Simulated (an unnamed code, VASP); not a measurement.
# SrTe in VASP and in the unnamed code

File INCAR:

```
  ALGO = Normal
  EDIFF = 1E-6
  ENCUT = 500
  GGA = PE
  GGA_COMPAT = False
  ISIF = 2
  ISMEAR = 0
  LASPH = True
  LCHARG = True
  LELF = True
  LREAL = False
  LVHAR = True
  LWAVE = False
  NBANDS = 15
  NELM = 120
  PREC = Accurate
  SIGMA = 0.05
```

The input KPOINTS:

```
k-points
0
Gamma
  10 10 10
```

The input POSCAR:

```
SrTe
1.0
    4.0879160000      0.0000000000      0.0000000000
    0.0000000000      4.0879160000      0.0000000000
    0.0000000000      0.0000000000      4.0879160000
Sr Te
1 1
Direct
    0.0000000000      0.0000000000      0.0000000000
    0.4793782455      0.4733898642      0.4854057667
```

Input for the unnamed code:

```yaml
crystal:
  lattice:
    - [4.087916, 0.0, 0.0]
    - [0.0, 4.087916, 0.0]
    - [0.0, 0.0, 4.087916]
  atoms:
    - { symbol: Sr, position: [0.0, 0.0, 0.0] }
    - { symbol: Te, position: [0.4793782455, 0.4733898642, 0.4854057667] }
basis:
  ecutwfc: 420
kpoints:
  mp_grid: { grid: [10, 10, 10] }
hamiltonian:
  xc: pbe
scf:
  occupations: { method: gaussian, width: 0.05 }
output:
  forces: true
  stress: true
  eigenvalues: true
  populations: true
```

Change from the starting cell: one atom moved.

Alike in both runs: task single point; functional PBE; k mesh 10 × 10 × 10; occupations gaussian, width 0.05 eV; no spin polarisation.

|  | VASP | unnamed code |
| --- | --- | --- |
| version | VASP 6.6.1 | unnamed code |
| potentials or method | VASP PAW PBE potentials, release 64 (Sr_sv, Te) | scalar-relativistic, plane waves, PAW |
| plane-wave cutoff (eV) | 500 | 420 |
| valence electrons in the cell | 16 | 26 |

|  | VASP | unnamed code | unnamed code less VASP |
| --- | --- | --- | --- |
| gap on the k mesh at the Fermi level (eV) | 0.52 | 0.53 | +0.018 |
| least direct gap on the mesh (eV) | 0.52 | 0.53 | +0.018 |
| pressure (GPa) | 0.2 | 0.1 | -0.12 |
| traceless stress, the component that is largest in VASP (GPa) | 0.17 | 0.17 | -0.002 |
| rms of the force components (eV/Å) | 0.088 | 0.086 | -0.0021 |

Atom by atom the forces differ by 0.002 eV/Å (rms over components). VASP's potentials hold 16 valence electrons a cell and the unnamed code's 26, so a difference there can come from the potentials and not from the codes.

Spin-orbit coupling is off throughout.

Time and hardware:

- unnamed code: 71 s of wall time on 1 thread (processor not recorded), started by `dft run input.yaml --threads 1 --pin off --max-ram 1331MiB --backend cpu --events-out ev --progress --plain --runs-dir out`.

Each run was timed once on a host shared with other jobs, which can slow it. A time includes anything else that the run computed. The unnamed code was a development build. These times show the scale of the cost.
